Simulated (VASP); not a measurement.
Write the native input for VASP 6.6.1 that does the following.

- Task: single point
- Functional: PBE
- Potentials or basis: VASP PAW PBE potentials, release 64 (Fe, Sb)
- Cutoff: 520 eV
- k mesh: 4 × 3 × 4, shifted
- Occupations: fermi-dirac, width 0.1 eV
- Spin: no spin polarisation
- Dipole correction: no
- k mesh for the DOS: 6 × 5 × 6
- Occupations for the DOS: tetrahedron
- Further INCAR settings: ALGO = Normal; EDIFF = 1e-06

System: FeSb2.

```
CELL_PARAMETERS angstrom
5.12484 -0.53015 0.24531
0.41528 5.46224 0.90243
0.53153 -0.59833 4.31041
ATOMIC_POSITIONS crystal
Fe 0.21250 0.52917 0.15018
Fe 0.68289 0.68606 0.23291
Sb 0.92007 0.12084 0.23721
Sb 0.65627 0.38929 0.75164
Sb 0.02660 0.76600 0.68144
Sb 0.39607 0.10250 0.39814
```

The input as run:

POSCAR

```
FeSb2
1.0
    5.1248430000     -0.5301490000      0.2453130000
    0.4152830000      5.4622380000      0.9024340000
    0.5315290000     -0.5983340000      4.3104130000
Fe Sb
2 4
Direct
    0.2124960000      0.5291700000      0.1501820000
    0.6828870000      0.6860600000      0.2329120000
    0.9200730000      0.1208390000      0.2372130000
    0.6562710000      0.3892920000      0.7516440000
    0.0265950000      0.7659980000      0.6814360000
    0.3960670000      0.1025010000      0.3981370000
```

INCAR.step1

```
PREC = Accurate ; ENCUT = 520
EDIFF = 1E-6 ; ISMEAR = -1
SIGMA = 0.1 ; LREAL = F
LASPH = T ; NELM = 120
ALGO = Normal ; ISIF = 2
LWAVE = F ; LCHARG = T
LMAXMIX = 4 ; GGA = PE
NBANDS = 27 ; GGA_COMPAT = F
NEDOS = 2001 ; LORBIT = 11
```

KPOINTS.step1

```
Automatic mesh
0
Gamma
  4 3 4
  0.5 0 0
```

INCAR.step2

```
PREC = Accurate ; ENCUT = 520
EDIFF = 1E-6 ; ISMEAR = -5
SIGMA = 0.1 ; LREAL = F
LASPH = T ; NELM = 120
ALGO = Normal ; ISIF = 2
LWAVE = F ; LCHARG = F
LMAXMIX = 4 ; GGA = PE
LORBIT = 11 ; NEDOS = 2001
ICHARG = 11 ; GGA_COMPAT = F
```

KPOINTS.step2

```
regular mesh
0
Gamma
  6 5 6
```

Potentials or basis: VASP PAW PBE potentials, release 64 (Fe, Sb).

Run with:

```sh
$ cat potpaw_PBE.64/Fe/POTCAR potpaw_PBE.64/Sb/POTCAR > POTCAR
$ cp INCAR.step1 INCAR
$ cp KPOINTS.step1 KPOINTS
$ mpirun -np 1 vasp_std > vasp.out
$ cp INCAR.step2 INCAR
$ cp KPOINTS.step2 KPOINTS
$ mpirun -np 1 vasp_std > vasp.out
```

Results of the run:

| Item | Value |
| --- | --- |
| Valence electrons inside the program's atomic spheres | Fe 7.04, 7.12; Sb 2.52, 2.48, 2.54 (each value once) |

Caveat: the k points lie up to 0.38 Å⁻¹ apart; the run has no spin polarisation.

It took 5.8 min on 1 thread of Intel(R) Xeon(R) Processor (Emerald Rapids), on a shared host, peak memory 0.38 GiB.
